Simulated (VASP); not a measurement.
Input of a VASP 6.6.1 run:

Contents of INCAR:

```
PREC = Accurate ; ENCUT = 500
EDIFF = 1E-6 ; ISMEAR = 0
SIGMA = 0.1 ; LREAL = False
LASPH = True ; NELM = 200
ALGO = Normal ; ISIF = 2
LWAVE = False ; LCHARG = False
ISPIN = 2 ; MAGMOM = -0.32 -0.32 3.52 3.52 3.52 3.52
LORBIT = 11 ; NUPDOWN = 12.5
LMAXMIX = 4 ; GGA = PE
NBANDS = 50 ; GGA_COMPAT = False
```

File KPOINTS:

```
regular mesh
0
Gamma
  8 8 8
```

The input POSCAR:

```
YMn2
1.0
    0.0000000000      3.8300000000      3.8300000000
    3.8300000000      0.0000000000      3.8300000000
    3.8300000000      3.8300000000      0.0000000000
Y Mn
2 4
Direct
    0.5000000000      0.5000000000      0.5000000000
    0.7500000000      0.7500000000      0.7500000000
    0.1250000000      0.1250000000      0.1250000000
    0.6250000000      0.1250000000      0.1250000000
    0.1250000000      0.1250000000      0.6250000000
    0.1250000000      0.6250000000      0.1250000000
```

Potentials or basis: VASP PAW PBE potentials, release 64 (Y_sv, Mn_pv).

Command:

```bash
$ cat potpaw_PBE.64/Y_sv/POTCAR potpaw_PBE.64/Mn_pv/POTCAR > POTCAR
$ mpirun -np 1 vasp_std > vasp.out
```

Task: Predict the pressure.

Result: 0.8 GPa.

Caveat: the total moment is fixed, so each spin has its own Fermi level and the state may be an excited one.

The PBE single point behind this (6 atoms in its input) took 7.7 min of wall time on one MPI rank of Intel Xeon Platinum 8259CL (Skylake/Cascade Lake). The host was shared with other jobs.
